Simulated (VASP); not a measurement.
# S (Fm-3m) in VASP: further runs

The runs below take S through relaxation of cell and atoms, single point, with PBE, PBE+D4.

Program: VASP 6.6.1. These are calculated values, not measurements. Logs are shortened: lines on timing, memory, paths and dates and some standing lists are left out, and cuts for length are marked.

**1. The cell of the first run**

Symmetry: Fm-3m, No. 225, cubic system. Conventional cell: a = 4.082 Å, b = 4.082 Å, c = 4.082 Å, α = 90.00°, β = 90.00°, γ = 90.00°. Within 3.8 Å of S (site symmetry m-3m) lie 12 S at 2.89 Å.

This isn't the form of S at room conditions, which is orthorhombic, of S8 rings.

**2. Relaxation of cell and atoms, PBE**

Contents of INCAR:

```
SYSTEM = S
ALGO = Normal
EDIFF = 1E-7
EDIFFG = -0.005
ENCUT = 500
GGA = PE
GGA_COMPAT = .False.
IBRION = 2
ISIF = 3
ISMEAR = -1
LASPH = .True.
LCHARG = .False.
LREAL = .False.
LWAVE = .False.
NELM = 120
NELMIN = 4
NSW = 60
PREC = Accurate
SIGMA = 0.08
```

Contents of KPOINTS:

```
k-points
0
Gamma
  16 16 16
  0 0 0
```

Contents of POSCAR:

```
S
1.0
    0.0000000000      2.0408275510      2.0408275510
    2.0408275510      0.0000000000      2.0408275510
    2.0408275510      2.0408275510      0.0000000000
S
1
Direct
    0.0000000000      0.0000000000      0.0000000000
```

Potentials or basis: VASP PAW PBE potentials, release 64 (S).

Started as:

```console
cat potpaw_PBE.64/S/POTCAR > POTCAR
mpirun -np 1 vasp_std > vasp.out
```

OUTCAR:

```text
SYSTEM = S
   EDIFF = 1E-7
   EDIFFG = -0.005
   ENCUT = 500
   GGA = PE
   IBRION = 2
   ISIF = 3
   ISMEAR = -1
   LASPH = .True.
   LREAL = .False.
   NELM = 120
   NELMIN = 4
   NSW = 60
   PREC = Accurate

 ion  position               nearest neighbor table
   1  0.000  0.000  0.000-

  LATTYP: Found a face centered cubic cell.
 ALAT       =     4.0816551020

  Lattice vectors:

 A1 = (   0.0000000000,   2.0408275510,   2.0408275510)
 A2 = (   2.0408275510,   0.0000000000,   2.0408275510)
 A3 = (   2.0408275510,   2.0408275510,   0.0000000000)

Analysis of symmetry for initial positions (statically):
=====================================================================
 Subroutine PRICEL returns:
 Original cell was already a primitive cell.

 Routine SETGRP: Setting up the symmetry group for a
 face centered cubic supercell.

 Subroutine GETGRP returns: Found 48 space group operations
 (whereof 48 operations were pure point group operations)
 out of a pool of 48 trial point group operations.

The static configuration has the point symmetry O_h .

Analysis of symmetry for dynamics (positions and initial velocities):
=====================================================================
 Subroutine PRICEL returns:
 Original cell was already a primitive cell.

 Routine SETGRP: Setting up the symmetry group for a
 face centered cubic supercell.

 Subroutine GETGRP returns: Found 48 space group operations
 (whereof 48 operations were pure point group operations)
 out of a pool of 48 trial point group operations.

The dynamic configuration has the point symmetry O_h .

 Subroutine INISYM returns: Found 48 space group operations
 (whereof 48 operations are pure point group operations),
 and found     1 'primitive' translations

----------------------------------------------------------------------------------------

                                     Primitive cell

  volume of cell :      17.0000

  direct lattice vectors                    reciprocal lattice vectors
     0.000000000  2.040827551  2.040827551    -0.244998653  0.244998653  0.244998653
     2.040827551  0.000000000  2.040827551     0.244998653 -0.244998653  0.244998653
     2.040827551  2.040827551  0.000000000     0.244998653  0.244998653 -0.244998653

  length of vectors
     2.886166001  2.886166001  2.886166001     0.424350114  0.424350114  0.424350114

  position of ions in fractional coordinates (direct lattice)
     0.000000000  0.000000000  0.000000000

  ion indices of the primitive-cell ions
   primitive index   ion index
                 1           1

----------------------------------------------------------------------------------------

 KPOINTS: k-points

Automatic generation of k-mesh.
 Grid dimensions read from file:
 generate k-points for:   16   16   16

 Generating k-lattice:

  Cartesian coordinates                     Fractional coordinates (reciprocal lattice)
    -0.015312416  0.015312416  0.015312416     0.062500000  0.000000000  0.000000000
     0.015312416 -0.015312416  0.015312416     0.000000000  0.062500000  0.000000000
     0.015312416  0.015312416 -0.015312416     0.000000000  0.000000000  0.062500000

  Length of vectors
     0.026521882  0.026521882  0.026521882

  Shift w.r.t. Gamma in fractional coordinates (k-lattice)
     0.000000000  0.000000000  0.000000000

 Subroutine IBZKPT returns following result:
 ===========================================

 Found    145 irreducible k-points:

 Following reciprocal coordinates:
            Coordinates               Weight
  0.000000  0.000000  0.000000      1.000000
  0.062500  0.000000  0.000000      8.000000
  0.125000  0.000000  0.000000      8.000000
  0.187500  0.000000  0.000000      8.000000
  0.250000  0.000000  0.000000      8.000000
  0.312500  0.000000  0.000000      8.000000
[... 16 lines left out ...]
 -0.125000  0.062500  0.000000     24.000000
 -0.062500  0.062500  0.000000     12.000000
 [... further k-points ...]
   k-points           NKPTS =    145   k-points in BZ     NKDIM =    145   number of bands    NBANDS=      7
   number of dos      NEDOS =    301   number of ions     NIONS =      1
   total plane-waves  NPLWV =  13824
   dimension x,y,z NGX =    24 NGY =   24 NGZ =   24
   dimension x,y,z NGXF=    48 NGYF=   48 NGZF=   48
   ions per type =               1
   NGX,Y,Z   is equivalent  to a cutoff of  13.82, 13.82, 13.82 a.u.
   NGXF,Y,Z  is equivalent  to a cutoff of  27.65, 27.65, 27.65 a.u.
 SYSTEM =  S
   PREC   = accura    normal or accurate (medium, high low for compatibility)
   ISTART =      0    job   : 0-new  1-cont  2-samecut
   ICHARG =      2    charge: 1-file 2-atom 10-const
   ISPIN  =      1    spin polarized calculation?
   LNONCOLLINEAR =      F non collinear calculations
   LSORBIT =      F    spin-orbit coupling
   LASPH  =      T    aspherical Exc in radial PAW
   ENCUT  =  500.0 eV  36.75 Ry    6.06 a.u.   5.26  5.26  5.26*2*pi/ulx,y,z
   NELM   =    120;   NELMIN=  4; NELMDL= -5     # of ELM steps
   EDIFF  = 0.1E-06   stopping-criterion for ELM
   LREAL  =      F    real-space projection
   EDIFFG = -.5E-02   stopping-criterion for IOM
   NSW    =     60    number of steps for IOM
   IBRION =      2    ionic relax: 0-MD 1-quasi-New 2-CG
   NFREE  =      1    steps in history (QN), initial steepest desc. (CG)
   ISIF   =      3    stress and relaxation
   ISYM   =      2    0-nonsym 1-usesym 2-fastsym
   POTIM  = 0.5000    time-step for ionic-motion
   TEBEG  =    0.0;   TEEND  =   0.0 temperature during run
   PSTRESS=    0.0 pullay stress
   NELECT =       6.0000    total number of electrons
   NUPDOWN=      -1.0000    fix difference up-down
   EMIN   =  10.00;   EMAX   =-10.00  energy-range for DOS
   EFERMI =   0.00;   METHOD = LEGACY
   ISMEAR =    -1;   SIGMA  =   0.08  broadening in eV -4-tet -1-fermi 0-gaus
   EFERMI_NEDOS =   21; number of points for ismear=-14 and -15
   IALGO  =     38    algorithm
   IMIX   =      4    mixing-type and parameters
     AMIX     =   0.40;   BMIX     =  1.00
     AMIX_MAG =   1.60;   BMIX_MAG =  1.00
  volume/ion in A,a.u.               =      17.00       114.72
  Fermi-wavevector in a.u.,A,eV,Ry     =   1.156935  2.186290 18.211377  1.338498
  Thomas-Fermi vector in A             =   2.293551
   LORBIT       =      0    0 simple, 1 ext, 2 COOP (PROOUT), +10 PAW based schemes
   GGA     = PE    functional components
   LHFCALC =     F    Hartree Fock is set to
   AEXX    =    0.0000 exact exchange contribution
   IVDW    =     0    specifies the selected vdW correction
   LEPSILON=     F    determine dielectric tensor
   LRPA    =     F    only Hartree local field effects (RPA)
 conjugate gradient relaxation of ions
 non-spin polarized calculation
  energy-cutoff  :      500.00
  volume of cell :       17.00
 maximum number of plane-waves:       445
 NGX is ok and might be reduce to    24

--------------------------------------- Ionic step        1  -------------------------------------------

 number of electron       6.0000001 magnetization

 Free energy of the ion-electron system (eV)
  ---------------------------------------------------
  ext. energy  EPLUGINS =         0.00000000
  ---------------------------------------------------
  free energy    TOTEN  =        -2.82374217 eV

  energy without entropy =       -2.80705268  energy(sigma->0) =       -2.81539743

------------------------ aborting loop because EDIFF is reached ----------------------------------------

  FORCE on cell =-STRESS in cart. coord.  units (eV):
  Direction    XX          YY          ZZ          XY          YZ          ZX
  --------------------------------------------------------------------------------------
  -------------------------------------------------------------------------------------
  Total       -0.5130154     -0.5130154     -0.5130154     -0.0000000     -0.0000000      0.0000000
  in kB      -48.3495056    -48.3495056    -48.3495056     -0.0000000     -0.0000000      0.0000000
  external PRESSURE =     -48.3495056 kB  Pullay stress =       0.0000000 kB

 VOLUME and BASIS-vectors are now :
 -----------------------------------------------------------------------------
  energy-cutoff  :      500.00
  volume of cell :       17.00
      direct lattice vectors                 reciprocal lattice vectors
     0.000000000  2.040827551  2.040827551    -0.244998653  0.244998653  0.244998653
     2.040827551  0.000000000  2.040827551     0.244998653 -0.244998653  0.244998653
     2.040827551  2.040827551  0.000000000     0.244998653  0.244998653 -0.244998653
[... 36 lines left out ...]
 POSITION                                       TOTAL-FORCE (eV/Angst)
 -----------------------------------------------------------------------------------
      0.00000      0.00000      0.00000         0.000000      0.000000      0.000000
 -----------------------------------------------------------------------------------
    total drift:                                0.000000      0.000000      0.000000

  FREE ENERGIE OF THE ION-ELECTRON SYSTEM (eV)
  ---------------------------------------------------
  free  energy   TOTEN  =        -2.8421623823 eV

  energy  without entropy=       -2.8276140861  energy(sigma->0) =       -2.83488823

--------------------------------------- Ionic step        3  -------------------------------------------

 number of electron       5.9999999 magnetization

 Free energy of the ion-electron system (eV)
  ---------------------------------------------------
  ext. energy  EPLUGINS =         0.00000000
  ---------------------------------------------------
  free energy    TOTEN  =        -2.84226148 eV

  energy without entropy =       -2.82760065  energy(sigma->0) =       -2.83493106

 E-fermi :   7.4439     XC(G=0): -11.1726

 val. band max:        7.4404647373   @ k =  -0.4375   0.3125   0.0000
 cond. band min:       7.4615732099   @ k =  -0.3750   0.1250   0.0000
 fundamental gap:      0.0211084726
 Fermi energy:         7.4439161005

 k-point     1 :       0.0000    0.0000    0.0000
  band No.  band energies     occupation
      1      -9.2706      2.00000
      2      10.6210      0.00000
      3      10.6210      0.00000
      4      10.6210      0.00000
      5      19.5487      0.00000
      6      19.5487      0.00000
      7      19.5487      0.00000

 k-point     2 :       0.0625    0.0000    0.0000
  band No.  band energies     occupation
      1      -9.1783      2.00000
      2      10.0975      0.00000
      3      10.5514      0.00000
      4      10.5514      0.00000
      5      19.3691      0.00000
      6      19.7104      0.00000
      7      19.7104      0.00000
[... 201 lines left out ...]
 k-point    23 :      -0.1250    0.0625    0.0000
  band No.  band energies     occupation
      1      -8.6905      2.00000
      2       8.1669      0.00024
      3       9.6445      0.00000
      4      10.4936      0.00000
      5      18.7760      0.00000
      6      20.1550      0.00000
      7      20.4118      0.00000

 k-point    24 :      -0.0625    0.0625    0.0000
  band No.  band energies     occupation
      1      -9.0249      2.00000
      2       9.5082      0.00000
      3      10.0865      0.00000
      4      10.5963      0.00000
      5      19.1049      0.00000
      6      19.8077      0.00000
      7      20.1017      0.00000

 [... further k-points ...]

------------------------ aborting loop because EDIFF is reached ----------------------------------------

  FORCE on cell =-STRESS in cart. coord.  units (eV):
  Direction    XX          YY          ZZ          XY          YZ          ZX
  --------------------------------------------------------------------------------------
  -------------------------------------------------------------------------------------
  Total        0.0006773      0.0006773      0.0006773      0.0000000     -0.0000000      0.0000000
  in kB        0.0684834      0.0684834      0.0684834      0.0000000     -0.0000000      0.0000000
  external PRESSURE =       0.0684834 kB  Pullay stress =       0.0000000 kB

 VOLUME and BASIS-vectors are now :
 -----------------------------------------------------------------------------
  energy-cutoff  :      500.00
  volume of cell :       15.85
      direct lattice vectors                 reciprocal lattice vectors
    -0.000000000  1.993585715  1.993585715    -0.250804365  0.250804365  0.250804365
     1.993585715  0.000000000  1.993585715     0.250804365 -0.250804365  0.250804365
     1.993585715  1.993585715  0.000000000     0.250804365  0.250804365 -0.250804365

 POSITION                                       TOTAL-FORCE (eV/Angst)
 -----------------------------------------------------------------------------------
      0.00000      0.00000      0.00000        -0.000000      0.000000      0.000000
 -----------------------------------------------------------------------------------
    total drift:                                0.000000      0.000000     -0.000000

  FREE ENERGIE OF THE ION-ELECTRON SYSTEM (eV)
  ---------------------------------------------------
  free  energy   TOTEN  =        -2.8422614791 eV

  energy  without entropy=       -2.8276006467  energy(sigma->0) =       -2.83493106

 reached required accuracy - stopping structural energy minimisation
```

Run time: 21 s. Hardware: 1 thread of Intel Xeon (Emerald Rapids), shared host; peak memory 0.14 GiB.

Results:

```
Free energy                           : -2.8423 eV
Relaxed volume                        : 15.85 Å³/atom
Relaxed cell                          : a = 2.819 Å, b = 2.819 Å, c = 2.819 Å, α = 60.00°, β = 60.00°, γ = 60.00°
Space group after relaxing (to 0.1 Å) : Fm-3m (No. 225)
Energy gained by relaxing             : 18.5 meV/atom
Ionic steps                           : 3
Pressure after relaxing               : 0.0 GPa
Band gap on the k mesh                : zero (bands 3 and 4 overlap by 5.71 eV)
```

The path:
```
step  energy change (eV)  largest force (eV/Å)  pressure (GPa)  volume (Å³)
   1              0.0000                0.0000           -4.83        17.00
   2             -0.0184                0.0000            0.41        15.77
   3             -0.0185                0.0000            0.01        15.85
```

Final structure:
```cif
data_structure
_symmetry_space_group_name_H-M 'P 1'
_symmetry_Int_Tables_number 1
_cell_length_a 2.8194
_cell_length_b 2.8194
_cell_length_c 2.8194
_cell_angle_alpha 60.000
_cell_angle_beta 60.000
_cell_angle_gamma 60.000
_cell_volume 15.85
loop_
_atom_site_label
_atom_site_type_symbol
_atom_site_fract_x
_atom_site_fract_y
_atom_site_fract_z
_atom_site_occupancy
S1 S 0.00000 0.00000 0.00000 1
```

**3. Single point, PBE+D4**

This run uses another cell than the first one, of 15.88 Å³/atom.

Contents of INCAR:

```
SYSTEM = S
  ALGO = Normal
  EDIFF = 1E-6
  ENCUT = 500
  GGA = PE
  GGA_COMPAT = .False.
  ISIF = 2
  ISMEAR = -1
  IVDW = 13
  LASPH = .True.
  LCHARG = .False.
  LREAL = .False.
  LWAVE = .False.
  NBANDS = 9
  NELM = 120
  PREC = Accurate
  SIGMA = 0.08
```

KPOINTS is that of step 2.

Contents of POSCAR:

```
S
1.0
    0.0000000000      1.9949013733      1.9949013733
    1.9949013733      0.0000000000      1.9949013733
    1.9949013733      1.9949013733      0.0000000000
S
1
Direct
    0.0000000000      0.0000000000      0.0000000000
```

Potentials or basis: VASP PAW PBE potentials, release 64 (S).

Started as:

```console
cat potpaw_PBE.64/S/POTCAR > POTCAR
mpirun -np 1 vasp_std > vasp.out
```

Wall time 9.5 s (1 thread of Intel Xeon 8481C, shared host); peak memory 0.14 GiB.

The run converged. Its results:

```
Free energy                : -3.2437 eV
Pressure                   : -3.9 GPa
Band gap on the k mesh     : zero (bands 3 and 4 overlap by 5.69 eV)
Dispersion energy per atom : -0.402 eV
```

Levels at points of the mesh, in eV from the Fermi level:
```csv
k point,band 1,band 2,band 3,band 4,band 5,band 6,band 7,band 8
"(0.00, 0.00, 0.00)",-16.69,3.17,3.17,3.17,12.10,12.10,12.10,14.33
"(0.50, 0.00, 0.00)",-12.62,-7.39,1.88,1.88,9.43,11.33,11.33,17.14
"(0.50, 0.50, 0.00)",-10.98,-6.40,-0.84,-0.84,5.39,5.90,21.82,23.17
```

Caveat: the cell stands under tension.

The gap in the log of VASP goes by the Fermi energy; the results here count the filled bands.